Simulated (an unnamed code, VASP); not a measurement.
# SiO2 in VASP and in the unnamed code

INCAR

```
SYSTEM = SiO2
PREC = Accurate
ENCUT = 600
EDIFF = 1E-7
ISMEAR = -1
SIGMA = 0.05
LREAL = .FALSE.
LASPH = .TRUE.
NELM = 120
ALGO = Normal
ISIF = 3
LWAVE = .FALSE.
LCHARG = .FALSE.
GGA = RE
IVDW = 12
IBRION = 2
NSW = 60
EDIFFG = -0.01
GGA_COMPAT = .FALSE.
NELMIN = 4
```

KPOINTS

```
Automatic mesh
0
G
  6 6 5
  0 0 0
```

Contents of POSCAR:

```
SiO2
1.0
    4.9165578074      0.0000000000      0.0000000000
   -2.4582789037      4.2578639604      0.0000000000
    0.0000000000      0.0000000000      5.4316252501
Si O
3 6
Direct
    0.4687982300      0.0000000000      0.6666666667
    0.5312017700      0.5312017700      0.0000000000
    0.0000000000      0.4687982300      0.3333333333
    0.7314397900      0.1445383600      0.4521804000
    0.8554616400      0.5869014300      0.1188470667
    0.4130985700      0.2685602100      0.7855137333
    0.2685602100      0.4130985700      0.2144862667
    0.5869014300      0.8554616400      0.8811529333
    0.1445383600      0.7314397900      0.5478196000
```

input.yaml

```yaml
crystal:
  lattice:
    - [4.9165578074, 0.0, 0.0]
    - [-2.4582789037, 4.2578639604, 0.0]
    - [0.0, 0.0, 5.4316252501]
  atoms:
    - { symbol: Si, position: [0.46879823, 0.0, 0.6666666667] }
    - { symbol: Si, position: [0.53120177, 0.53120177, 0.0] }
    - { symbol: Si, position: [0.0, 0.46879823, 0.3333333333] }
    - { symbol: O, position: [0.73143979, 0.14453836, 0.4521804] }
    - { symbol: O, position: [0.85546164, 0.58690143, 0.1188470667] }
    - { symbol: O, position: [0.41309857, 0.26856021, 0.7855137333] }
    - { symbol: O, position: [0.26856021, 0.41309857, 0.2144862667] }
    - { symbol: O, position: [0.58690143, 0.85546164, 0.8811529333] }
    - { symbol: O, position: [0.14453836, 0.73143979, 0.5478196] }
hamiltonian:
  xc: revpbe
  pseudopotentials: { kind: paw }
  dispersion: d3bj
kpoints:
  mp_grid: { grid: [6, 6, 5] }
scf:
  occupations: { method: fermi_dirac, width: 0.05 }
output:
  forces: true
  stress: true
  eigenvalues: true
relax:
  f_tol: 0.01
  max_steps: 40
  cell: { stress_tol: 0.05 }
```

Alike in both runs: task relaxation of cell and atoms; functional revPBE; dispersion D3(BJ); k mesh 6 × 6 × 5; occupations fermi-dirac, width 0.05 eV; no spin polarisation.

```csv
,VASP,unnamed code
version,VASP 6.6.1,unnamed code
potentials or method,"VASP PAW PBE potentials, release 64 (Si, O)",unnamed-code PAW
plane-wave cutoff (eV),600,420
valence electrons in the cell,48,48
```

VASP gave:

| Property | Result |
| --- | --- |
| gap on the k mesh at the Fermi level, each at its own relaxed structure (eV) | 6.05 |
| relaxed volume (Å³/atom) | 12.29 |
| relaxed length of the cell vector where the two differ most in proportion (Å) | 4.868 |

Task: Estimate the unnamed code's values.

Result: gap on the k mesh at the Fermi level, each at its own relaxed structure (eV): 6.02; relaxed volume (Å³/atom): 12.39; relaxed length of the cell vector where the two differ most in proportion (Å): 4.882.

VASP's potentials were made for PBE, not for revPBE.

Noted on the unnamed code's run: odd divisions of the mesh miss points on the zone boundary, where band edges often lie, so the gap on the mesh can be too wide; the plane-wave basis is chosen anew once the cell has moved, so the energies of steps on either side of that aren't comparable.

Time and hardware:

|  | VASP | unnamed code |
| --- | --- | --- |
| wall time | not given | 54 s |
| run on | 1 core | 4 threads |
| processor | virtual AMD Turin | Intel Xeon at 2.5 GHz (Skylake/Cascade Lake) |
| launch command | `mpirun -np 1 vasp_std > vasp.out` | `dft run input.yaml --threads 4 --pin off --max-ram 11264MiB --backend cpu --events-out ev --progress --plain --runs-dir out` |

Each run was timed once on a shared host, so it is rough. The unnamed code's time covers its whole relaxation, of 8 steps. The unnamed code was a development build. These times show the scale of the cost.
